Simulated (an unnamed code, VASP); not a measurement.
## One calculation of Te, two programs

Contents of INCAR:

```
SYSTEM = Te
PREC     = Accurate       ! precision mode
ENCUT    = 520            ! plane-wave cutoff, eV
EDIFF    = 1E-7           ! SCF threshold, eV
ISMEAR   = -1             ! smearing method
SIGMA    = 0.1            ! smearing width, eV
LREAL    = .False.        ! projectors in reciprocal space
LASPH    = .True.         ! aspherical terms in the spheres
NELM     = 80             ! most SCF steps
ALGO     = Normal         ! electronic algorithm
ISIF     = 2              ! what is computed and relaxed
LWAVE    = .False.        ! write WAVECAR
LCHARG   = .False.        ! write CHGCAR
GGA      = RE             ! functional
NBANDS   = 13             ! bands
```

The input KPOINTS:

```
regular mesh
0
Gamma
  10 10 8
  0 0 0
```

POSCAR

```
Te
1.0
    4.1652004801      0.0000000000      0.0000000000
   -2.0826002400      3.6071694276      0.0000000000
    0.0000000000      0.0000000000      4.4671494988
Te
2
Direct
    0.3333333333      0.6666666667      0.2500000000
    0.6666666667      0.3333333333      0.7500000000
```

Input for the unnamed code:

```yaml
crystal:
  lattice:
    - [4.1652004801, 0.0, 0.0]
    - [-2.08260024, 3.6071694276, 0.0]
    - [0.0, 0.0, 4.4671494988]
  atoms:
    - { symbol: Te, position: [0.3333333333, 0.6666666667, 0.25] }
    - { symbol: Te, position: [0.6666666667, 0.3333333333, 0.75] }
hamiltonian:
  xc: revpbe
  pseudopotentials:
    kind: paw
    paw:
      Te: "pseudopotentials/Te.paw"
basis:
  ecutwfc: 420
  fft_grid_basis: typed
kpoints:
  mp_grid: { grid: [10, 10, 8], shift: [0, 0, 0] }
magnetization:
  spin_polarized: false
scf:
  occupations: { method: fermi_dirac, width: 0.1 }
  lower_state_search: "off"
output:
  stress: true
```

Alike in both runs: task single point; functional revPBE; k mesh 10 × 10 × 8; occupations fermi-dirac, width 0.1 eV; no spin polarisation.

|  | VASP | unnamed code |
| --- | --- | --- |
| version | VASP 6.6.1 | unnamed code |
| potentials or method | VASP PAW PBE potentials, release 64 (Te) | plane waves (420 eV) with PAW, scalar-relativistic |
| plane-wave cutoff (eV) | 520 | 420 |
| valence electrons in the cell | 12 | 32 |

|  | VASP | unnamed code | unnamed code less VASP |
| --- | --- | --- | --- |
| pressure (GPa) | -1.8 | -1.7 | +0.07 |
| traceless stress, the component that is largest in VASP (GPa) | -0.86 | -0.84 | +0.013 |

VASP's potentials were made for PBE, not for revPBE. VASP's potentials hold 12 valence electrons a cell and the unnamed code's 32, so a difference there can come from the potentials and not from the codes.

Neither program's run includes spin-orbit coupling.
